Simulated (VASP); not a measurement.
**ZrS2: single point with PBEsol**

ZrS2:

```
Zr S
1.0
     0.00000    6.25148    6.25148
     6.25148    0.00000    6.25148
     6.25148    6.25148    0.00000
Zr S
8 16
Direct
  0.00201 0.00806 0.98839
  0.99355 0.01367 0.48937
  0.00044 0.49648 0.00242
  0.99784 0.51260 0.50506
  0.50228 0.99272 0.00657
  0.51803 0.99632 0.47919
  0.46970 0.50630 0.01267
  0.51006 0.48559 0.49268
  0.14354 0.12182 0.13277
  0.37594 0.38774 0.37370
  0.09271 0.14420 0.65102
  0.38321 0.37322 0.86915
  0.16175 0.61854 0.10052
  0.36520 0.87068 0.37538
  0.13326 0.62602 0.63170
  0.34508 0.87804 0.88743
  0.60454 0.13784 0.14094
  0.86423 0.39668 0.36290
  0.59130 0.13155 0.63957
  0.89131 0.37295 0.86496
  0.61552 0.62073 0.12194
  0.87712 0.88165 0.37418
  0.62273 0.59912 0.63957
  0.86521 0.89670 0.85109
```

```yaml
Program: VASP 6.6.1
Task: single point
Functional: PBEsol
Potentials_or_basis: VASP PAW PBE potentials, release 64 (Zr_sv, S)
Cutoff: 520 eV
k_mesh: 2 × 2 × 2
Occupations: fermi-dirac, width 0.146 eV
Spin: no spin polarisation
Dipole_correction: no
Further_INCAR_settings: LREAL = Auto; ALGO = Normal; EDIFF = 1e-07; NBANDS = 114
```

* Pressure: -1.2 GPa
* Largest force: 4.868 eV/Å
* Band gap on the k mesh: 0.07 eV, direct

Forces on the atoms (eV/Å):
```
Zr   0.578 -0.050 -0.322
Zr   0.215  0.416  0.106
Zr  -0.598 -0.201  0.033
Zr   0.182  0.576 -0.337
Zr   0.125  0.065 -0.014
Zr   0.635  0.379 -0.730
Zr  -1.790  1.652  2.041
Zr   0.705 -0.049  0.086
S    0.479 -1.084 -0.073
S   -0.280 -0.167 -1.033
S   -1.736 -1.250  0.942
S   -0.301 -0.063 -0.449
S    2.464 -2.684 -3.229
S    0.320  0.651  0.257
S    0.219 -0.707 -0.168
S   -0.488  0.562  1.222
S   -0.871 -0.277  0.064
S   -0.275  0.509  0.273
S   -0.974  0.078 -0.031
S    0.699  0.631  0.109
S   -0.226  0.093  0.824
S   -0.163 -0.161 -0.299
S    0.511 -0.070  1.224
S    0.570  1.152 -0.500
```

Stress tensor (GPa, compression positive):
```
-1.33  0.07 -2.33
 0.07 -1.05  0.05
-2.33  0.05 -1.20
```

Levels at points of the mesh, in eV from the valence-band top:
```csv
k point,band 93,band 94,band 95,band 96,band 97,band 98,band 99,band 100
"(0.00, 0.00, 0.00)",-0.90,-0.10,-0.04,0.00,0.07,0.20,0.25,0.31
"(0.50, 0.00, 0.00)",-1.38,-1.17,-1.07,-0.92,0.57,0.63,0.73,0.78
"(0.00, 0.50, 0.00)",-1.35,-1.21,-1.12,-1.02,0.41,0.54,0.61,0.66
"(0.00, 0.00, 0.50)",-1.32,-1.28,-1.15,-0.93,0.56,0.61,0.65,0.78
"(0.50, 0.50, 0.50)",-1.27,-1.24,-1.14,-1.08,0.49,0.60,0.66,0.70
"(0.50, 0.50, 0.00)",-0.95,-0.92,-0.31,-0.18,0.44,0.46,0.56,0.57
"(0.00, 0.50, 0.50)",-1.04,-0.87,-0.24,-0.12,0.45,0.47,0.55,0.58
"(0.50, 0.00, 0.50)",-0.96,-0.87,-0.13,-0.07,0.38,0.45,0.51,0.59
```

Run time: 14 min on 1 thread of AMD EPYC 9R45 96-Core Processor (Zen 5), with other jobs on the host, peak memory 0.79 GiB.

Caveat: the k points lie up to 0.44 Å⁻¹ apart; the PAW data sets were made with another functional, which shifts forces and pressure a little. A k mesh can miss the band edges.
